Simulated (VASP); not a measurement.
# HfSi3O8 (P1) in VASP: notebook, part 2 of 2

VASP 6.6.1. The steps go on from the part before.

**4. Single point, PBE**

This run uses another cell than the first one, of 18.51 Å³/atom.

INCAR reads:

```
ALGO = Normal
EDIFF = 1E-7
ENCUT = 520
GGA = PE
ISIF = 2
ISMEAR = 0
LASPH = True
LCHARG = False
LREAL = False
LWAVE = False
NBANDS = 47
NELM = 60
PREC = Accurate
SIGMA = 0.1
```

KPOINTS reads:

```
k-points
0
Gamma
  4 4 2
```

POSCAR reads:

```
HfSi3O8
1.0
    5.2955039000      0.0000000000      0.0000000000
   -2.6269784000      4.6067575000      0.0000000000
   -0.1406790000     -0.1379891000      9.1036683000
Hf Si O
1 3 8
Direct
    0.3212830000      0.6575700000      0.9375090000
    0.6794290000      0.3441630000      0.4325790000
    0.6508550000      0.3195280000      0.0807730000
    0.3492880000      0.6797050000      0.5468550000
    0.6229510000      0.0097750000      0.0329720000
    0.5299660000      0.5116300000      0.5120500000
    0.0280950000      0.5105000000      0.4676250000
    0.9577980000      0.5819900000      0.0228480000
    0.3152290000      0.6860050000      0.7236960000
    0.6261160000      0.3435330000      0.2568660000
    0.5307900000      0.0111120000      0.4882500000
    0.3882000000      0.3444900000      0.9979780000
```

Potentials or basis: VASP PAW PBE potentials, release 64 (Hf_pv, Si, O).

On the command line:

```bash
$ cat potpaw_PBE.64/Hf_pv/POTCAR potpaw_PBE.64/Si/POTCAR potpaw_PBE.64/O/POTCAR > POTCAR
$ mpirun -np 1 vasp_std > vasp.out
```

OUTCAR:

```text
EDIFF = 1E-7
   ENCUT = 520
   GGA = PE
   ISIF = 2
   ISMEAR = 0
   LASPH = True
   LREAL = False
   NELM = 60
   PREC = Accurate

 ion  position               nearest neighbor table
   1  0.321  0.658  0.938-   8 1.94  12 1.94   5 1.94   9 1.95   3 3.30   3 3.32   3 3.37
   2  0.679  0.344  0.433-  10 1.62  11 1.63   6 1.63   7 1.63
   3  0.651  0.320  0.081-  10 1.62   8 1.63   5 1.63  12 1.63   1 3.30   1 3.32   1 3.37
   4  0.349  0.680  0.547-   9 1.63  11 1.63   6 1.63   7 1.63
   5  0.623  0.010  0.033-   3 1.63   1 1.94
   6  0.530  0.512  0.512-   2 1.63   4 1.63
   7  0.028  0.511  0.468-   2 1.63   4 1.63
   8  0.958  0.582  0.023-   3 1.63   1 1.94
   9  0.315  0.686  0.724-   4 1.63   1 1.95
  10  0.626  0.344  0.257-   2 1.62   3 1.62
  11  0.531  0.011  0.488-   2 1.63   4 1.63
  12  0.388  0.344  0.998-   3 1.63   1 1.94

  LATTYP: Found a triclinic cell.
 ALAT       =     5.3238372447
 B/A-ratio  =     2.4058320430
 C/A-ratio  =     0.9961112168
 COS(alpha) =     0.0005117465
[... 209 lines left out ...]
      3     -30.1132      2.00000
      4     -20.3196      2.00000
      5     -19.4026      2.00000
      6     -18.5997      2.00000
[... 989 lines left out ...]
     46       8.6314      0.00000
     47       8.9082      0.00000

------------------------ aborting loop because EDIFF is reached ----------------------------------------

  FORCE on cell =-STRESS in cart. coord.  units (eV):
  Direction    XX          YY          ZZ          XY          YZ          ZX
  --------------------------------------------------------------------------------------
  -------------------------------------------------------------------------------------
  Total       -0.3245048     -0.3244597     -0.3516115      0.0054836     -0.0017402     -0.0041354
  in kB       -2.3410607     -2.3407352     -2.5366153      0.0395602     -0.0125545     -0.0298340
  external PRESSURE =      -2.4061371 kB  Pullay stress =       0.0000000 kB

 VOLUME and BASIS-vectors are now :
 -----------------------------------------------------------------------------
  energy-cutoff  :      520.00
  volume of cell :      222.08
      direct lattice vectors                 reciprocal lattice vectors
     5.295503900  0.000000000  0.000000000     0.188839442  0.107684664  0.004550369
    -2.626978400  4.606757500  0.000000000     0.000000000  0.217072420  0.003290281
    -0.140679000 -0.137989100  9.103668300     0.000000000  0.000000000  0.109845830

 POSITION                                       TOTAL-FORCE (eV/Angst)
 -----------------------------------------------------------------------------------
     -0.15795      2.89990      8.53477        -0.004781     -0.002326      0.006075
      2.63296      1.52578      3.93806        -0.000595     -0.002921      0.002873
      2.59585      1.46084      0.73533        -0.011353      0.003809      0.033627
     -0.01285      3.05578      4.97839         0.009432      0.005154     -0.028573
      3.26852      0.04048      0.30017        -0.036308     -0.158827     -0.076502
      1.39036      2.28630      4.66153        -0.006766     -0.001592     -0.001768
     -1.25808      2.28722      4.25710         0.000342      0.000920      0.007744
      3.53993      2.67793      0.20800         0.160981      0.051612     -0.072737
     -0.23463      3.06040      6.58829         0.001397     -0.014320      0.198656
      2.37701      1.54713      2.33842         0.008578      0.002518     -0.006219
      2.71292     -0.01618      4.44487         0.001815     -0.001914     -0.001424
      1.01035      1.44927      9.08526        -0.122743      0.117886     -0.061753
 -----------------------------------------------------------------------------------
    total drift:                               -0.000168      0.000211      0.000280

  FREE ENERGIE OF THE ION-ELECTRON SYSTEM (eV)
  ---------------------------------------------------
  free  energy   TOTEN  =      -100.8505626150 eV

  energy  without entropy=     -100.8505626150  energy(sigma->0) =     -100.85056261
```

OSZICAR:

```text
N       E                     dE             d eps       ncg     rms          rms(c)
DAV:   1     0.491270196484E+03    0.49127E+03   -0.35789E+04  1912   0.134E+03
DAV:   2    -0.739727154294E+02   -0.56524E+03   -0.55093E+03  2459   0.328E+02
DAV:   3    -0.116504954663E+03   -0.42532E+02   -0.42362E+02  2160   0.943E+01
DAV:   4    -0.117182250298E+03   -0.67730E+00   -0.67588E+00  2472   0.130E+01
DAV:   5    -0.117195146283E+03   -0.12896E-01   -0.12892E-01  2321   0.173E+00    0.638E+01
DAV:   6    -0.100885420457E+03    0.16310E+02   -0.69274E+01  2235   0.375E+01    0.457E+01
DAV:   7    -0.100847506661E+03    0.37914E-01   -0.24144E+00  2216   0.787E+00    0.251E+01
DAV:   8    -0.100853482635E+03   -0.59760E-02   -0.31872E-01  2345   0.334E+00    0.326E+00
DAV:   9    -0.100845621830E+03    0.78608E-02   -0.60839E-02  2305   0.166E+00    0.211E+00
DAV:  10    -0.100849832755E+03   -0.42109E-02   -0.14854E-02  2139   0.634E-01    0.433E-01
DAV:  11    -0.100849945490E+03   -0.11274E-03   -0.36693E-03  2217   0.411E-01    0.492E-01
DAV:  12    -0.100850575852E+03   -0.63036E-03   -0.12973E-03  2090   0.220E-01    0.795E-02
DAV:  13    -0.100850582625E+03   -0.67734E-05   -0.16969E-04  2132   0.758E-02    0.921E-02
DAV:  14    -0.100850568143E+03    0.14482E-04   -0.45625E-05  2216   0.463E-02    0.395E-02
DAV:  15    -0.100850566413E+03    0.17301E-05   -0.11033E-05  2146   0.185E-02    0.143E-02
DAV:  16    -0.100850562787E+03    0.36260E-05   -0.39102E-06  2146   0.140E-02    0.927E-03
DAV:  17    -0.100850562684E+03    0.10287E-06   -0.14803E-06  2376   0.729E-03    0.449E-03
DAV:  18    -0.100850562615E+03    0.68884E-07   -0.14278E-07  1577   0.241E-03
   1 F= -.10085056E+03 E0= -.10085056E+03  d E =-.423146E-12
```

Run time: 6.8 min. Hardware: 1 thread of Intel Xeon Platinum 8259CL at 2.50GHz (Skylake/Cascade Lake), shared host; peak memory 0.42 GiB.

What came out:

* Free energy: -100.8506 eV
* Pressure: -0.2 GPa
* Largest force: 0.199 eV/Å
* Band gap on the k mesh: 5.01 eV

Forces on the atoms (eV/Å):
```
Hf  -0.005 -0.002  0.006
Si  -0.001 -0.003  0.003
Si  -0.011  0.004  0.034
Si   0.009  0.005 -0.029
O   -0.036 -0.159 -0.077
O   -0.007 -0.002 -0.002
O    0.000  0.001  0.008
O    0.161  0.052 -0.073
O    0.001 -0.014  0.199
O    0.009  0.003 -0.006
O    0.002 -0.002 -0.001
O   -0.123  0.118 -0.062
```

Caveat: spin-orbit coupling is left out, which moves the levels of the heavy elements. A k mesh can miss the band edges.
